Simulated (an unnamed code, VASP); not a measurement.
# Ga2H in VASP and in the unnamed code

```xyz
3
Lattice="2.3942 -1.4473 0.1012 2.3942 1.4473 0.1012 -0.2346 0.0000 6.2898" Properties=species:S:1:pos:R:3 pbc="T T T"
Ga    2.2370    0.0000    4.6342
Ga    2.3168    0.0000    1.8580
H     2.3942    0.0000    0.1012
```

Alike in both runs: task relaxation of cell and atoms; functional PBE; k mesh 16 × 16 × 8; occupations gaussian, width 0.1 eV; no spin polarisation.

|  | VASP | unnamed code |
| --- | --- | --- |
| version | VASP 6.6.1 | unnamed code |
| potentials or method | VASP PAW PBE potentials, release 64 (Ga_d, H) | scalar-relativistic, plane waves, PAW |
| plane-wave cutoff (eV) | 600 | 420 |
| valence electrons in the cell | 27 | 27 |

The unnamed code gave:

```
gap on the k mesh at the Fermi level, each at its own relaxed structure (eV)  : none
relaxed volume (Å³/atom)                                                      : 14.39
relaxed length of the cell vector where the two differ most in proportion (Å) : 2.819
```

**Question.** Estimate VASP's values.

**Answer.** gap on the k mesh at the Fermi level, each at its own relaxed structure (eV): none; relaxed volume (Å³/atom): 14.39; relaxed length of the cell vector where the two differ most in proportion (Å): 2.820.

A gap of «none» marks a metal or a gap that the smearing closes.

Run times:

- unnamed code: 123 s of wall time on 1 thread (processor not recorded), started by `dft run input.yaml --threads 1 --pin off --max-ram 1331MiB --backend cpu --events-out ev --progress --plain --runs-dir out`.

Each time is that of a single run on a shared host, so it is rough. The unnamed code's time covers its whole relaxation, of 6 steps. The unnamed code was a development build.
